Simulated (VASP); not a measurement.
AlBAs2: single point with HSE06

The system is AlBAs2.

```
CELL_PARAMETERS angstrom
3.66399 0.00000 0.00000
0.00000 7.50249 0.00000
0.00000 0.00000 5.23007
ATOMIC_POSITIONS crystal
B 0.00000 0.60438 0.00805
B 0.50000 0.39562 0.50805
As 0.50000 0.60053 0.78245
As 0.00000 0.39947 0.28245
As 0.50000 0.15481 0.70883
As 0.00000 0.84519 0.20883
Al 0.00000 0.13615 0.00067
Al 0.50000 0.86385 0.50067
```

* Program: VASP 6.6.1
* Task: single point
* Functional: HSE06
* Potentials or basis: VASP PAW PBE potentials, release 64 (B, As, Al)
* Cutoff: 420 eV
* k mesh: 4 × 2 × 4
* Occupations: gaussian, width 0.01 eV
* Spin: no spin polarisation

The pressure is -0.6 GPa. The largest force is 0.096 eV/Å and the band gap on the k mesh is 1.18 eV.

Forces in eV/Å, atoms in the order of the input:
```
B    0.000  0.038 -0.019
B    0.000 -0.038 -0.019
As   0.000 -0.013  0.080
As   0.000  0.013  0.080
As   0.000  0.066 -0.069
As   0.000 -0.066 -0.069
Al   0.000 -0.004  0.009
Al   0.000  0.004  0.009
```

Stress tensor (GPa, compression positive):
```
-0.27  0.00  0.00
 0.00 -0.17  0.00
 0.00  0.00 -1.31
```

Levels at points of the mesh, in eV from the valence-band top:
| k point | band 13 | band 14 | band 15 | band 16 | band 17 | band 18 | band 19 | band 20 |
| --- | --- | --- | --- | --- | --- | --- | --- | --- |
| (0.00, 0.00, 0.00) | -1.26 | -0.55 | -0.43 | 0.00 | 1.18 | 1.77 | 2.71 | 3.23 |
| (0.50, 0.00, 0.00) | -3.54 | -3.54 | -1.86 | -1.86 | 1.38 | 1.38 | 2.10 | 2.10 |
| (0.00, 0.50, 0.00) | -2.44 | -1.65 | -0.73 | -0.10 | 1.79 | 2.51 | 3.40 | 3.58 |
| (0.50, 0.50, 0.00) | -3.57 | -3.57 | -2.90 | -2.90 | 2.58 | 2.58 | 3.47 | 3.47 |
| (0.00, 0.00, 0.50) | -1.68 | -1.68 | -0.97 | -0.97 | 1.69 | 1.69 | 3.17 | 3.17 |
| (0.50, 0.00, 0.50) | -1.81 | -1.81 | -1.78 | -1.78 | 2.26 | 2.26 | 4.32 | 4.32 |
| (0.00, 0.50, 0.50) | -1.83 | -1.83 | -1.06 | -1.06 | 2.65 | 2.65 | 4.06 | 4.06 |
| (0.50, 0.50, 0.50) | -2.82 | -2.82 | -2.66 | -2.66 | 3.42 | 3.42 | 3.84 | 3.84 |

Run time: 57 min on 1 thread of AMD EPYC 7R43 64-Core Processor (Zen 3) (shared host), peak memory 0.32 GiB.

Caveat: the k points lie up to 0.43 Å⁻¹ apart; the PAW data sets were made with another functional, which shifts forces and pressure a little. A k mesh can miss the band edges.
